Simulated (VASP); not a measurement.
A run of VASP 6.6.1:

The input INCAR:

```
SYSTEM = TaSi2
ALGO = Normal
EDIFF = 1E-7
EDIFFG = -0.005
ENCUT = 500
GGA = PS
GGA_COMPAT = .FALSE.
IBRION = 2
ISIF = 3
ISMEAR = 0
LASPH = .TRUE.
LCHARG = .FALSE.
LREAL = .FALSE.
LWAVE = .FALSE.
NELM = 120
NELMIN = 4
NSW = 100
PREC = Accurate
SIGMA = 0.1
```

KPOINTS

```
k-points
0
G
  9 9 6
  0 0 0
```

File POSCAR:

```
TaSi2
1.0
    4.7839004637      0.0000000000      0.0000000000
   -2.3919502318      4.1429793307      0.0000000000
    0.0000000000      0.0000000000      6.5700000000
Ta Si
3 6
Direct
    0.5000000000      0.0000000000      0.0000000000
    0.5000000000      0.5000000000      0.6666666667
    0.0000000000      0.5000000000      0.3333333333
    0.1589700000      0.3179400000      0.0000000000
    0.8410300000      0.1589700000      0.6666666667
    0.6820600000      0.8410300000      0.3333333333
    0.8410300000      0.6820600000      0.0000000000
    0.1589700000      0.8410300000      0.6666666667
    0.3179400000      0.1589700000      0.3333333333
```

Potentials or basis: VASP PAW PBE potentials, release 64 (Ta_pv, Si).

Launch:

```bash
$ cat potpaw_PBE.64/Ta_pv/POTCAR potpaw_PBE.64/Si/POTCAR > POTCAR
$ mpirun -np 1 vasp_std > vasp.out
```

Hardware: 1 thread of Oxide Virtual Turin-like Processor, with other jobs on the host.

**Question.** How long does it take, and how much memory?

**Answer.** It took 12 min on 1 thread of Oxide Virtual Turin-like Processor (shared host), peak memory 0.31 GiB. Counts: scf iterations 52, k points 48, ion steps 7.
